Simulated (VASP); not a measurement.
Input of a VASP 6.6.1 run:

File INCAR:

```
  PREC = Accurate
  ENCUT = 520
  EDIFF = 1E-6
  ISMEAR = 0
  SIGMA = 0.1
  LREAL = False
  LASPH = True
  NELM = 60
  ALGO = Fast
  ISIF = 2
  LWAVE = False
  LCHARG = True
  GGA = PE
  LELF = True
  LVHAR = True
  NBANDS = 28
```

KPOINTS

```
regular mesh
0
Gamma
  14 14 6
```

File POSCAR:

```
Ca2SnN
1.0
    3.1191631025      0.0000000000      0.0000000000
    0.0000000000      3.1191631025      0.0000000000
    0.0000000000      0.0000000000      8.2341758173
Ca Sn N
2 1 1
Direct
    0.5000000000      0.5000000000      0.8386381694
    0.5000000000      0.5000000000      0.1613618306
    0.0000000000      0.0000000000      0.5000000000
    0.0000000000      0.0000000000      0.0000000000
```

Potentials or basis: VASP PAW PBE potentials, release 64 (Ca_sv, Sn_d, N).

Command:

```sh
$ cat potpaw_PBE.64/Ca_sv/POTCAR potpaw_PBE.64/Sn_d/POTCAR potpaw_PBE.64/N/POTCAR > POTCAR
$ mpirun -np 1 vasp_std > vasp.out
```

Question: What does it give for the pressure?

Answer: 0.2 GPa.

Question: Estimate the band gap on the k mesh.

Answer: Zero (an odd number of electrons rules out a gap without spin polarisation).

Question: What does it give for the largest force?

Answer: 0.044 eV/Å.

Forces on the atoms (eV/Å):
```
Ca   0.000  0.000 -0.044
Ca   0.000  0.000  0.044
Sn   0.000  0.000  0.000
N    0.000  0.000  0.000
```

Caveat: spin-orbit coupling is left out, which moves the levels of the heavy elements.

Run time: the PBE single point behind this (4 atoms in its input) took 27 min of wall time on one MPI rank of AMD EPYC 9755. The host was shared with other jobs.
